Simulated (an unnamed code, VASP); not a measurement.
One calculation of Os4C, two programs

```
Os C
1.0
     3.94210    0.00000    0.00000
     0.00000    3.94210    0.00000
     0.00000    0.00000    4.22911
Os C
4 1
Direct
  0.50000 0.00000 0.95858
  0.50000 0.50000 0.53649
  0.00000 0.50000 0.95858
  0.00000 0.00000 0.46355
  0.50000 0.50000 0.08343
```

Change from the starting cell: the structure that the rattled cell fell into.

Alike in both runs: functional PBE; k mesh 10 × 10 × 10; occupations gaussian, width 0.1 eV; no spin polarisation.

The unnamed code relaxed the structure, and its values are those at the end. VASP's run is a single point on that final structure, the one shown.

|  | VASP | unnamed code |
| --- | --- | --- |
| version | VASP 6.6.1 | unnamed code |
| potentials or method | VASP PAW PBE potentials, release 64 (Os, C) | scalar-relativistic, plane waves, PAW |
| plane-wave cutoff (eV) | 520 | 420 |
| valence electrons in the cell | 36 | 68 |

The unnamed code gave:

* gap on the k mesh at the Fermi level (eV): none
* pressure (GPa): 0.0
* rms of the force components (eV/Å): 0.000

Question: Which values does VASP return?

Answer: gap on the k mesh at the Fermi level (eV): none; pressure (GPa): 1.4; rms of the force components (eV/Å): 0.047.

A gap of «none» marks a metal or a gap that the smearing closes. VASP's potentials hold 36 valence electrons a cell and the unnamed code's 68, so a difference there can come from the potentials and not from the codes.

Neither program's run includes spin-orbit coupling.

How long it took:

- unnamed code: 104 s of wall time on 1 thread of an Intel Xeon Platinum 8488C (Sapphire Rapids), started by `dft run input.yaml --threads 1 --pin off --max-ram 2560MiB --backend cpu --events-out ev --progress --plain --runs-dir out`.

Each time is that of a single run on a host shared with other jobs, which can slow it. The unnamed code's time covers its whole relaxation, of 6 steps. The unnamed code was a development build.
